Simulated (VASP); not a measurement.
# InSb (F-43m) in VASP: a series of runs, part 3 of 3

VASP 6.6.1. The steps go on from the part before.

## 5. Single point, r2SCAN (36.33 Å³/atom)

This run uses another cell than the first one, of 36.33 Å³/atom.

The input, POSCAR:

```
InSb
1.0
    0.0000000000      3.3120002944      3.3120002944
    3.3120002944      0.0000000000      3.3120002944
    3.3120002944      3.3120002944      0.0000000000
In Sb
1 1
Direct
    0.0000000000      0.0000000000      0.0000000000
    0.2500000000      0.2500000000      0.2500000000
```

The input, INCAR.step1:

```
ALGO     = Normal         # electronic algorithm
EDIFF    = 1E-5           # SCF threshold, eV
ENCUT    = 550            # plane-wave cutoff, eV
GGA      = PE             # functional
GGA_COMPAT= False        
ISMEAR   = -1             # smearing method
LASPH    = True           # aspherical terms in the spheres
LCHARG   = False          # write CHGCAR
LREAL    = False          # projectors in reciprocal space
LWAVE    = True           # write WAVECAR
NBANDS   = 16             # bands
NELM     = 120            # most SCF steps
PREC     = Accurate       # precision mode
SIGMA    = 0.02           # smearing width, eV
```

The input, INCAR.step2:

```
ALGO     = Normal         # electronic algorithm
EDIFF    = 1E-6           # SCF threshold, eV
ENCUT    = 550            # plane-wave cutoff, eV
GGA_COMPAT= False        
ISIF     = 2              # what is computed and relaxed
ISMEAR   = -1             # smearing method
ISTART   = 1            
LASPH    = True           # aspherical terms in the spheres
LCHARG   = False          # write CHGCAR
LMIXTAU  = True         
LREAL    = False          # projectors in reciprocal space
LWAVE    = False          # write WAVECAR
METAGGA  = R2SCAN         # meta-GGA
NBANDS   = 16             # bands
NELM     = 120            # most SCF steps
PREC     = Accurate       # precision mode
SIGMA    = 0.02           # smearing width, eV
```

The input, KPOINTS:

```
k-points
0
Gamma
  6 6 6
```

Potentials or basis: VASP PAW PBE potentials, release 64 (In_d, Sb).

Run with:

```bash
$ cat potpaw_PBE.64/In_d/POTCAR potpaw_PBE.64/Sb/POTCAR > POTCAR
$ cp INCAR.step1 INCAR
$ mpirun -np 1 vasp_std > vasp.out
$ cp INCAR.step2 INCAR
$ mpirun -np 1 vasp_std > vasp.out
```

OUTCAR:

```text
EDIFF = 1E-6
   ENCUT = 550
   ISIF = 2
   ISMEAR = -1
   ISTART = 1
   LASPH = True
   LREAL = False
   METAGGA = R2SCAN
   NELM = 120
   PREC = Accurate

 ion  position               nearest neighbor table
   1  0.000  0.000  0.000-   2 2.87   2 2.87   2 2.87   2 2.87
   2  0.250  0.250  0.250-   1 2.87   1 2.87   1 2.87   1 2.87

  LATTYP: Found a face centered cubic cell.
 ALAT       =     6.6240005888

  Lattice vectors:

 A1 = (   0.0000000000,   3.3120002944,   3.3120002944)
 A2 = (   3.3120002944,   0.0000000000,   3.3120002944)
 A3 = (   3.3120002944,   3.3120002944,   0.0000000000)

Analysis of symmetry for initial positions (statically):
=====================================================================
 Subroutine PRICEL returns:
 Original cell was already a primitive cell.

 Routine SETGRP: Setting up the symmetry group for a
 face centered cubic supercell.

 Subroutine GETGRP returns: Found 24 space group operations
 (whereof 24 operations were pure point group operations)
 out of a pool of 48 trial point group operations.

The static configuration has the point symmetry T_d .

Analysis of symmetry for dynamics (positions and initial velocities):
=====================================================================
 Subroutine PRICEL returns:
 Original cell was already a primitive cell.

 Routine SETGRP: Setting up the symmetry group for a
 face centered cubic supercell.

 Subroutine GETGRP returns: Found 24 space group operations
 (whereof 24 operations were pure point group operations)
 out of a pool of 48 trial point group operations.

The dynamic configuration has the point symmetry T_d .

 Subroutine INISYM returns: Found 24 space group operations
 (whereof 24 operations are pure point group operations),
 and found     1 'primitive' translations

----------------------------------------------------------------------------------------

                                     Primitive cell

  volume of cell :      72.6610

  direct lattice vectors                    reciprocal lattice vectors
     0.000000000  3.312000294  3.312000294    -0.150966170  0.150966170  0.150966170
     3.312000294  0.000000000  3.312000294     0.150966170 -0.150966170  0.150966170
     3.312000294  3.312000294  0.000000000     0.150966170  0.150966170 -0.150966170

  length of vectors
     4.683875735  4.683875735  4.683875735     0.261481077  0.261481077  0.261481077

  position of ions in fractional coordinates (direct lattice)
     0.000000000  0.000000000  0.000000000
     0.250000000  0.250000000  0.250000000

  ion indices of the primitive-cell ions
   primitive index   ion index
                 1           1
                 2           2

----------------------------------------------------------------------------------------

 KPOINTS: k-points

Automatic generation of k-mesh.
 Grid dimensions read from file:
 generate k-points for:    6    6    6

 Generating k-lattice:

  Cartesian coordinates                     Fractional coordinates (reciprocal lattice)
    -0.025161028  0.025161028  0.025161028     0.166666667  0.000000000  0.000000000
     0.025161028 -0.025161028  0.025161028     0.000000000  0.166666667  0.000000000
     0.025161028  0.025161028 -0.025161028     0.000000000  0.000000000  0.166666667

  Length of vectors
     0.043580179  0.043580179  0.043580179

  Shift w.r.t. Gamma in fractional coordinates (k-lattice)
     0.000000000  0.000000000  0.000000000

 Subroutine IBZKPT returns following result:
 ===========================================

 Found     16 irreducible k-points:

 Following reciprocal coordinates:
            Coordinates               Weight
  0.000000  0.000000  0.000000      1.000000
  0.166667  0.000000  0.000000      8.000000
  0.333333  0.000000  0.000000      8.000000
  0.500000  0.000000  0.000000      4.000000
  0.166667  0.166667  0.000000      6.000000
  0.333333  0.166667  0.000000     24.000000
[... 8 lines left out ...]
 -0.333333  0.333333  0.166667     24.000000
 -0.333333  0.500000  0.166667     12.000000
   k-points           NKPTS =     16   k-points in BZ     NKDIM =     16   number of bands    NBANDS=     16
   number of dos      NEDOS =    301   number of ions     NIONS =      2
   total plane-waves  NPLWV =  46656
   dimension x,y,z NGX =    36 NGY =   36 NGZ =   36
   dimension x,y,z NGXF=    72 NGYF=   72 NGZF=   72
   ions per type =               1   1
   NGX,Y,Z   is equivalent  to a cutoff of  12.78, 12.78, 12.78 a.u.
   NGXF,Y,Z  is equivalent  to a cutoff of  25.56, 25.56, 25.56 a.u.
 SYSTEM =  unknown system
   PREC   = accura    normal or accurate (medium, high low for compatibility)
   ISTART =      1    job   : 0-new  1-cont  2-samecut
   ICHARG =      0    charge: 1-file 2-atom 10-const
   ISPIN  =      1    spin polarized calculation?
   LNONCOLLINEAR =      F non collinear calculations
   LSORBIT =      F    spin-orbit coupling
   LASPH  =      T    aspherical Exc in radial PAW
   ENCUT  =  550.0 eV  40.42 Ry    6.36 a.u.   8.96  8.96  8.96*2*pi/ulx,y,z
   NELM   =    120;   NELMIN=  2; NELMDL=  0     # of ELM steps
   EDIFF  = 0.1E-05   stopping-criterion for ELM
   LREAL  =      F    real-space projection
   EDIFFG = 0.1E-04   stopping-criterion for IOM
   NSW    =      0    number of steps for IOM
   IBRION =     -1    ionic relax: 0-MD 1-quasi-New 2-CG
   NFREE  =      0    steps in history (QN), initial steepest desc. (CG)
   ISIF   =      2    stress and relaxation
   ISYM   =      2    0-nonsym 1-usesym 2-fastsym
   POTIM  = 0.5000    time-step for ionic-motion
   TEBEG  =    0.0;   TEEND  =   0.0 temperature during run
   PSTRESS=    0.0 pullay stress
   NELECT =      18.0000    total number of electrons
   NUPDOWN=      -1.0000    fix difference up-down
   EMIN   =  10.00;   EMAX   =-10.00  energy-range for DOS
   EFERMI =   0.00;   METHOD = LEGACY
   ISMEAR =    -1;   SIGMA  =   0.02  broadening in eV -4-tet -1-fermi 0-gaus
   EFERMI_NEDOS =   21; number of points for ismear=-14 and -15
   IALGO  =     38    algorithm
   IMIX   =      4    mixing-type and parameters
     AMIX     =   0.40;   BMIX     =  1.00
     AMIX_MAG =   1.60;   BMIX_MAG =  1.00
  volume/ion in A,a.u.               =      36.33       245.17
  Fermi-wavevector in a.u.,A,eV,Ry     =   1.028171  1.942961 14.383200  1.057135
  Thomas-Fermi vector in A             =   2.162154
   LORBIT       =      0    0 simple, 1 ext, 2 COOP (PROOUT), +10 PAW based schemes
   METAGGA = R2SCAN    functional components
   LHFCALC =     F    Hartree Fock is set to
   AEXX    =    0.0000 exact exchange contribution
   IVDW    =     0    specifies the selected vdW correction
   LEPSILON=     F    determine dielectric tensor
   LRPA    =     F    only Hartree local field effects (RPA)
 non-spin polarized calculation
  energy-cutoff  :      550.00
  volume of cell :       72.66
 maximum number of plane-waves:      2158
   NGX = 17   NGY = 17   NGZ = 17

 number of electron      18.0000008 magnetization

 Free energy of the ion-electron system (eV)
  ---------------------------------------------------
  ext. energy  EPLUGINS =         0.00000000
  ---------------------------------------------------
  free energy    TOTEN  =       -48.74123488 eV

  energy without entropy =      -48.74088104  energy(sigma->0) =      -48.74105796

 E-fermi :   4.2574     XC(G=0):  -8.9448

 val. band max:        4.2435699950   @ k =   0.0000   0.0000   0.0000
 cond. band min:       4.9480558551   @ k =   0.5000   0.0000   0.0000
 fundamental gap:      0.7044858601
 Fermi energy:         4.2574367505

 k-point     1 :       0.0000    0.0000    0.0000
  band No.  band energies     occupation
      1     -10.7295      2.00000
      2     -10.7295      2.00000
      3     -10.7295      2.00000
      4     -10.6467      2.00000
      5     -10.6467      2.00000
      6      -6.4586      2.00000
[... 8 lines left out ...]
     15      12.8141      0.00000
     16      12.8141      0.00000
[... 267 lines left out ...]
 k-point    16 :      -0.3333    0.5000    0.1667
  band No.  band energies     occupation
      1     -10.7888      2.00000
      2     -10.7010      2.00000
      3     -10.6932      2.00000
      4     -10.6568      2.00000
      5     -10.6422      2.00000
      6      -4.5853      2.00000
[... 8 lines left out ...]
     15      14.2180      0.00000
     16      15.0331      0.00000

------------------------ aborting loop because EDIFF is reached ----------------------------------------

  FORCE on cell =-STRESS in cart. coord.  units (eV):
  Direction    XX          YY          ZZ          XY          YZ          ZX
  --------------------------------------------------------------------------------------
  -------------------------------------------------------------------------------------
  Total       -0.5308903     -0.5308903     -0.5308903     -0.0000000      0.0000000      0.0000000
  in kB      -11.7061553    -11.7061553    -11.7061553     -0.0000000      0.0000000      0.0000000
  external PRESSURE =     -11.7061553 kB  Pullay stress =       0.0000000 kB

 VOLUME and BASIS-vectors are now :
 -----------------------------------------------------------------------------
  energy-cutoff  :      550.00
  volume of cell :       72.66
      direct lattice vectors                 reciprocal lattice vectors
     0.000000000  3.312000294  3.312000294    -0.150966170  0.150966170  0.150966170
     3.312000294  0.000000000  3.312000294     0.150966170 -0.150966170  0.150966170
     3.312000294  3.312000294  0.000000000     0.150966170  0.150966170 -0.150966170

 POSITION                                       TOTAL-FORCE (eV/Angst)
 -----------------------------------------------------------------------------------
      0.00000      0.00000      0.00000         0.000000      0.000000      0.000000
      1.65600      1.65600      1.65600        -0.000000     -0.000000     -0.000000
 -----------------------------------------------------------------------------------
    total drift:                               -0.000000     -0.000000     -0.000000

  FREE ENERGIE OF THE ION-ELECTRON SYSTEM (eV)
  ---------------------------------------------------
  free  energy   TOTEN  =       -48.7412348838 eV

  energy  without entropy=      -48.7408810364  energy(sigma->0) =      -48.74105796
```

Run time: 56 s. Hardware: 1 thread of Intel Xeon 8481C, shared host; peak memory 0.23 GiB.

What came out:

| Property | Result |
| --- | --- |
| Free energy | -48.7412 eV |
| Pressure | -1.2 GPa |
| Band gap on the k mesh | zero (filled and empty bands touch) |

Caveat: semilocal functionals underestimate gaps, and a narrow one can read as zero; the PAW data sets were made with another functional, which shifts forces and pressure a little; spin-orbit coupling is left out, which moves the levels of the heavy elements.

## 6. Overview

```csv
level,cell,cutoff (eV),gap on the mesh (eV),pressure (GPa)
PBE,"a = 4.694 Å, angles 60.0°, 2 atoms",500,none,0.0
PBE,"a = 4.740 Å, angles 60.0°, 2 atoms",500,none,-1.0
r2SCAN,"a = 4.638 Å, angles 60.0°, 2 atoms",550,0.01,0.0
r2SCAN,"a = 4.684 Å, angles 60.0°, 2 atoms",550,none,-1.2
```

Alike in all rows: task single point; potentials or basis VASP PAW PBE potentials, release 64 (In_d, Sb); no spin polarisation; k mesh 6 × 6 × 6; smearing fermi-dirac 0.02 eV.

Caveats: semilocal functionals underestimate gaps, and a narrow one can read as zero; spin-orbit coupling is left out, which moves the levels of the heavy elements; the PAW data sets were made with another functional, which shifts forces and pressure a little (at least some runs).

Absolute energies hang on the potentials; compare differences alone.

## 7. How close it comes

Step 2. Against the measured gap of InSb, 0.24 eV (quoted in “Electronic Structure and Epitaxy of CdTe Shells on InSb Nanowires”, 2021, arxiv:2111.05126), the calculated 0.00 eV is off by -0.24 eV. Spin-orbit coupling on In, Sb is left out. The value is that of PBE on a finite k mesh, which can miss the band edges, without temperature or zero-point motion. Semilocal functionals fall short of measured gaps as a rule.

Step 4. A measured gap of InSb is 0.24 eV (quoted in “Electronic Structure and Epitaxy of CdTe Shells on InSb Nanowires”, 2021, arxiv:2111.05126); the calculated 0.01 eV misses it by -0.23 eV. Spin-orbit coupling on In, Sb is left out. The value is that of r2SCAN, without temperature or zero-point motion.

The gap in the log of VASP goes by the Fermi energy; the results here count the filled bands.